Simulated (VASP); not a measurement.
A run of VASP 6.6.1:

Contents of INCAR:

```
PREC = Accurate
ENCUT = 600
EDIFF = 1E-6
ISMEAR = -1
SIGMA = 0.1
LREAL = F
LASPH = T
NELM = 200
ALGO = Normal
ISIF = 2
LWAVE = F
LCHARG = T
GGA = PS
LELF = T
LVHAR = T
NBANDS = 26
GGA_COMPAT = F
LMAXMIX = 6
```

File KPOINTS:

```
Automatic mesh
0
Gamma
  8 8 8
```

File POSCAR:

```
YbTl
1.0
    3.9010386586      0.0000000000      0.0000000000
    0.0000000000      3.9010386586      0.0000000000
    0.0000000000      0.0000000000      3.9010386586
Yb Tl
1 1
Direct
    0.5000000000      0.5000000000      0.5000000000
    0.0000000000      0.0000000000      0.0000000000
```

Potentials or basis: VASP PAW PBE potentials, release 64 (Yb, Tl_d).

Launch:

```bash
$ cat potpaw_PBE.64/Yb/POTCAR potpaw_PBE.64/Tl_d/POTCAR > POTCAR
$ mpirun -np 1 vasp_std > vasp.out
```

Hardware: 1 thread of Intel Xeon 8481C, with other jobs on the host.

Task: How long does it take, and how much memory?

Result: Wall time 2.3 min on 1 thread of Intel Xeon 8481C, on a shared host, peak memory 0.23 GiB. Counts: scf iterations 26, k points 35.
